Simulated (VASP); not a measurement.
# HfO2 (R-3m) in VASP: further runs, part 3 of 3

VASP 6.6.1.

### 4 Single point, PBE (epitaxial 111 strain +1.0%)

The input, INCAR:

```
SYSTEM = HfO2
PREC     = Accurate       ! precision mode
ENCUT    = 520            ! plane-wave cutoff, eV
EDIFF    = 1E-7           ! SCF threshold, eV
ISMEAR   = 0              ! smearing method
SIGMA    = 0.01           ! smearing width, eV
LREAL    = .FALSE.        ! projectors in reciprocal space
LASPH    = .TRUE.         ! aspherical terms in the spheres
NELM     = 60             ! most SCF steps
ALGO     = Normal         ! electronic algorithm
ISIF     = 2              ! what is computed and relaxed
LWAVE    = .FALSE.        ! write WAVECAR
LCHARG   = .FALSE.        ! write CHGCAR
GGA      = PE             ! functional
NBANDS   = 18             ! bands
```

The input, KPOINTS:

```
Automatic mesh
0
G
  6 6 6
  0 0 0
```

The input, POSCAR:

```
HfO2
1.0
   -0.0364527718      2.5180213707      2.5180213707
    2.5180213707     -0.0364527718      2.5180213707
    2.5180213707      2.5180213707     -0.0364527718
Hf O
1 2
Direct
    0.0000000000      0.0000000000      0.0000000000
    0.2510748612      0.2510748612      0.2510748612
    0.7489251388      0.7489251388      0.7489251388
```

Potentials or basis: VASP PAW PBE potentials, release 64 (Hf_pv, O).

Started as:

```
$ cat potpaw_PBE.64/Hf_pv/POTCAR potpaw_PBE.64/O/POTCAR > POTCAR
$ mpirun -np 1 vasp_std > vasp.out
```

OUTCAR:

```text
SYSTEM = HfO2
   PREC = Accurate
   ENCUT = 520
   EDIFF = 1E-7
   ISMEAR = 0
   LREAL = .FALSE.
   LASPH = .TRUE.
   NELM = 60
   ISIF = 2
   GGA = PE

 ion  position               nearest neighbor table
   1  0.000  0.000  0.000-   2 2.17   3 2.17   3 2.20   3 2.20   3 2.20   2 2.20   2 2.20   2 2.20

   2  0.251  0.251  0.251-   1 2.17   1 2.20   1 2.20   1 2.20
   3  0.749  0.749  0.749-   1 2.17   1 2.20   1 2.20   1 2.20

  LATTYP: Found a trigonal (rhomboedric) cell.
 ALAT       =     3.5612065443
 COS(alpha) =     0.4854723759

  Lattice vectors:

 A1 = (  -0.0364527718,   2.5180213707,   2.5180213707)
 A2 = (   2.5180213707,  -0.0364527718,   2.5180213707)
 A3 = (   2.5180213707,   2.5180213707,  -0.0364527718)

Analysis of symmetry for initial positions (statically):
=====================================================================
 Subroutine PRICEL returns:
 Original cell was already a primitive cell.

 Routine SETGRP: Setting up the symmetry group for a
 trigonal (rhombohedral) supercell.

 Subroutine GETGRP returns: Found 12 space group operations
 (whereof 12 operations were pure point group operations)
 out of a pool of 12 trial point group operations.

The static configuration has the point symmetry D_3d.

Analysis of symmetry for dynamics (positions and initial velocities):
=====================================================================
 Subroutine PRICEL returns:
 Original cell was already a primitive cell.

 Routine SETGRP: Setting up the symmetry group for a
 trigonal (rhombohedral) supercell.

 Subroutine GETGRP returns: Found 12 space group operations
 (whereof 12 operations were pure point group operations)
 out of a pool of 12 trial point group operations.

The dynamic configuration has the point symmetry D_3d.

 Subroutine INISYM returns: Found 12 space group operations
 (whereof 12 operations are pure point group operations),
 and found     1 'primitive' translations

----------------------------------------------------------------------------------------

                                     Primitive cell

  volume of cell :      32.6240

  direct lattice vectors                    reciprocal lattice vectors
    -0.036452772  2.518021371  2.518021371    -0.194307868  0.197162135  0.197162135
     2.518021371 -0.036452772  2.518021371     0.197162135 -0.194307868  0.197162135
     2.518021371  2.518021371 -0.036452772     0.197162135  0.197162135 -0.194307868

  length of vectors
     3.561206544  3.561206544  3.561206544     0.339854914  0.339854914  0.339854914

  position of ions in fractional coordinates (direct lattice)
     0.000000000  0.000000000  0.000000000
     0.251074861  0.251074861  0.251074861
     0.748925139  0.748925139  0.748925139

  ion indices of the primitive-cell ions
   primitive index   ion index
                 1           1
                 2           2
                 3           3

----------------------------------------------------------------------------------------

 KPOINTS: Automatic mesh

Automatic generation of k-mesh.
 Grid dimensions read from file:
 generate k-points for:    6    6    6

 Generating k-lattice:

  Cartesian coordinates                     Fractional coordinates (reciprocal lattice)
    -0.032384645  0.032860356  0.032860356     0.166666667  0.000000000  0.000000000
     0.032860356 -0.032384645  0.032860356     0.000000000  0.166666667  0.000000000
     0.032860356  0.032860356 -0.032384645     0.000000000  0.000000000  0.166666667

  Length of vectors
     0.056642486  0.056642486  0.056642486

  Shift w.r.t. Gamma in fractional coordinates (k-lattice)
     0.000000000  0.000000000  0.000000000

 Subroutine IBZKPT returns following result:
 ===========================================

 Found     32 irreducible k-points:

 Following reciprocal coordinates:
            Coordinates               Weight
  0.000000  0.000000  0.000000      1.000000
  0.166667  0.000000  0.000000      6.000000
  0.333333  0.000000  0.000000      6.000000
  0.500000 -0.000000  0.000000      3.000000
  0.166667  0.166667  0.000000      6.000000
  0.333333  0.166667  0.000000     12.000000
[... 16 lines left out ...]
  0.500000  0.500000  0.166667      6.000000
 -0.333333  0.500000  0.166667     12.000000
 [... further k-points ...]
   k-points           NKPTS =     32   k-points in BZ     NKDIM =     32   number of bands    NBANDS=     18
   number of dos      NEDOS =    301   number of ions     NIONS =      3
   total plane-waves  NPLWV =  21952
   dimension x,y,z NGX =    28 NGY =   28 NGZ =   28
   dimension x,y,z NGXF=    56 NGYF=   56 NGZF=   56
   ions per type =               1   2
   NGX,Y,Z   is equivalent  to a cutoff of  13.07, 13.07, 13.07 a.u.
   NGXF,Y,Z  is equivalent  to a cutoff of  26.14, 26.14, 26.14 a.u.
 SYSTEM =  HfO2
   PREC   = accura    normal or accurate (medium, high low for compatibility)
   ISTART =      0    job   : 0-new  1-cont  2-samecut
   ICHARG =      2    charge: 1-file 2-atom 10-const
   ISPIN  =      1    spin polarized calculation?
   LNONCOLLINEAR =      F non collinear calculations
   LSORBIT =      F    spin-orbit coupling
   LASPH  =      T    aspherical Exc in radial PAW
   ENCUT  =  520.0 eV  38.22 Ry    6.18 a.u.   6.62  6.62  6.62*2*pi/ulx,y,z
   NELM   =     60;   NELMIN=  2; NELMDL= -5     # of ELM steps
   EDIFF  = 0.1E-06   stopping-criterion for ELM
   LREAL  =      F    real-space projection
   EDIFFG = 0.1E-05   stopping-criterion for IOM
   NSW    =      0    number of steps for IOM
   IBRION =     -1    ionic relax: 0-MD 1-quasi-New 2-CG
   NFREE  =      0    steps in history (QN), initial steepest desc. (CG)
   ISIF   =      2    stress and relaxation
   ISYM   =      2    0-nonsym 1-usesym 2-fastsym
   POTIM  = 0.5000    time-step for ionic-motion
   TEBEG  =    0.0;   TEEND  =   0.0 temperature during run
   PSTRESS=    0.0 pullay stress
   NELECT =      22.0000    total number of electrons
   NUPDOWN=      -1.0000    fix difference up-down
   EMIN   =  10.00;   EMAX   =-10.00  energy-range for DOS
   EFERMI =   0.00;   METHOD = LEGACY
   ISMEAR =     0;   SIGMA  =   0.01  broadening in eV -4-tet -1-fermi 0-gaus
   EFERMI_NEDOS =   21; number of points for ismear=-14 and -15
   IALGO  =     38    algorithm
   IMIX   =      4    mixing-type and parameters
     AMIX     =   0.40;   BMIX     =  1.00
     AMIX_MAG =   1.60;   BMIX_MAG =  1.00
  volume/ion in A,a.u.               =      10.87        73.39
  Fermi-wavevector in a.u.,A,eV,Ry     =   1.435610  2.712910 28.041296  2.060977
  Thomas-Fermi vector in A             =   2.554890
   LORBIT       =      0    0 simple, 1 ext, 2 COOP (PROOUT), +10 PAW based schemes
   GGA     = PE    functional components
   LHFCALC =     F    Hartree Fock is set to
   AEXX    =    0.0000 exact exchange contribution
   IVDW    =     0    specifies the selected vdW correction
   LEPSILON=     F    determine dielectric tensor
   LRPA    =     F    only Hartree local field effects (RPA)
 non-spin polarized calculation
 Gauss-broadening in eV      SIGMA  =   0.01
  energy-cutoff  :      520.00
  volume of cell :       32.62
 maximum number of plane-waves:       899
 NGX is ok and might be reduce to    28
   NGX = 13   NGY = 13   NGZ = 13

 number of electron      21.9999995 magnetization

 Free energy of the ion-electron system (eV)
  ---------------------------------------------------
  ext. energy  EPLUGINS =         0.00000000
  ---------------------------------------------------
  free energy    TOTEN  =       -30.24393355 eV

  energy without entropy =      -30.24393355  energy(sigma->0) =      -30.24393355

 E-fermi :   4.3347     XC(G=0): -11.8317

 val. band max:        4.2658108637   @ k =   0.5000   0.5000   0.0000
 cond. band min:       8.0668722169   @ k =   0.5000   0.5000   0.0000
 fundamental gap:      3.8010613532
 Fermi energy:         4.3347338782

 k-point     1 :       0.0000    0.0000    0.0000
  band No.  band energies     occupation
      1     -25.4279      2.00000
      2     -25.4279      2.00000
      3     -25.4209      2.00000
      4     -14.4569      2.00000
      5     -11.4299      2.00000
      6      -1.0918      2.00000
[... 10 lines left out ...]
     17      14.7644      0.00000
     18      17.7518      0.00000
[... 463 lines left out ...]
 k-point    24 :      -0.3333    0.5000    0.1667
  band No.  band energies     occupation
      1     -25.8007      2.00000
      2     -25.6325      2.00000
      3     -25.5491      2.00000
      4     -12.6106      2.00000
      5     -12.3964      2.00000
      6      -1.5879      2.00000
[... 10 lines left out ...]
     17      17.3564      0.00000
     18      17.7153      0.00000

 [... further k-points ...]
[... 5 lines left out ...]
  --------------------------------------------------------------------------------------
  -------------------------------------------------------------------------------------
  Total        0.0150119      0.0150119      0.0150119      0.2024660      0.2024660      0.2024660
  in kB        0.7372400      0.7372400      0.7372400      9.9431787      9.9431787      9.9431787
  external PRESSURE =       0.7372400 kB  Pullay stress =       0.0000000 kB

 VOLUME and BASIS-vectors are now :
 -----------------------------------------------------------------------------
  energy-cutoff  :      520.00
  volume of cell :       32.62
      direct lattice vectors                 reciprocal lattice vectors
    -0.036452772  2.518021371  2.518021371    -0.194307868  0.197162135  0.197162135
     2.518021371 -0.036452772  2.518021371     0.197162135 -0.194307868  0.197162135
     2.518021371  2.518021371 -0.036452772     0.197162135  0.197162135 -0.194307868

 POSITION                                       TOTAL-FORCE (eV/Angst)
 -----------------------------------------------------------------------------------
      0.00000      0.00000      0.00000        -0.000000     -0.000000     -0.000000
      1.25527      1.25527      1.25527         0.002722      0.002722      0.002722
      3.74432      3.74432      3.74432        -0.002722     -0.002722     -0.002722
 -----------------------------------------------------------------------------------
    total drift:                               -0.000000     -0.000000      0.000000

  FREE ENERGIE OF THE ION-ELECTRON SYSTEM (eV)
  ---------------------------------------------------
  free  energy   TOTEN  =       -30.2439335477 eV

  energy  without entropy=      -30.2439335477  energy(sigma->0) =      -30.24393355
```

It took 10 s on 1 thread of Intel Xeon 6975P-C (Granite Rapids), shared host; peak memory 0.16 GiB.

Results:

```yaml
Free_energy: -30.2439 eV
Pressure: 0.1 GPa
Largest_force: 0.005 eV/Å
Band_gap_on_the_k_mesh: 3.80 eV
```

Forces in eV/Å, atoms in the order of the input:
```
Hf   0.000  0.000  0.000
O    0.003  0.003  0.003
O   -0.003 -0.003 -0.003
```

Levels at points of the mesh, in eV from the valence-band top:
```csv
k point,band 8,band 9,band 10,band 11,band 12,band 13,band 14,band 15
"(0.00, 0.00, 0.00)",-5.28,-0.64,-0.59,-0.59,3.88,3.88,5.83,10.35
"(0.50, 0.00, 0.00)",-3.03,-2.73,-1.89,-1.77,4.51,4.68,6.90,9.06
"(0.50, 0.50, 0.00)",-3.41,-1.59,-1.46,0.00,3.80,5.50,6.60,8.05
"(0.50, 0.50, 0.50)",-3.07,-2.72,-1.82,-1.82,4.65,4.65,7.19,9.10
```

Caveat: the cell differs from its parent crystal (epitaxial 111 strain +1.0%); spin-orbit coupling is left out, which moves the levels of the heavy elements.

### 5 Overview

| cell | gap on the mesh (eV) | pressure (GPa) | largest force (eV/Å) |
| --- | --- | --- | --- |
| a = 3.614 Å, angles 58.0°, 3 atoms, epitaxial 111 strain -2.0% | 3.87 | 6.6 | 0.01 |
| a = 3.595 Å, angles 59.0°, 3 atoms, epitaxial 111 strain -1.0% | 3.84 | 4.3 | 0.01 |
| a = 3.561 Å, angles 61.0°, 3 atoms, epitaxial 111 strain +1.0% | 3.80 | 0.1 | - |

Alike in all rows: task single point; level PBE; potentials or basis VASP PAW PBE potentials, release 64 (Hf_pv, O); no spin polarisation; k mesh 6 × 6 × 6; cutoff (eV) 520; smearing gaussian 0.01 eV.

Caveats: spin-orbit coupling is left out, which moves the levels of the heavy elements; the cell stands under pressure (at least some runs).

Absolute energies hang on the potentials; compare differences alone.
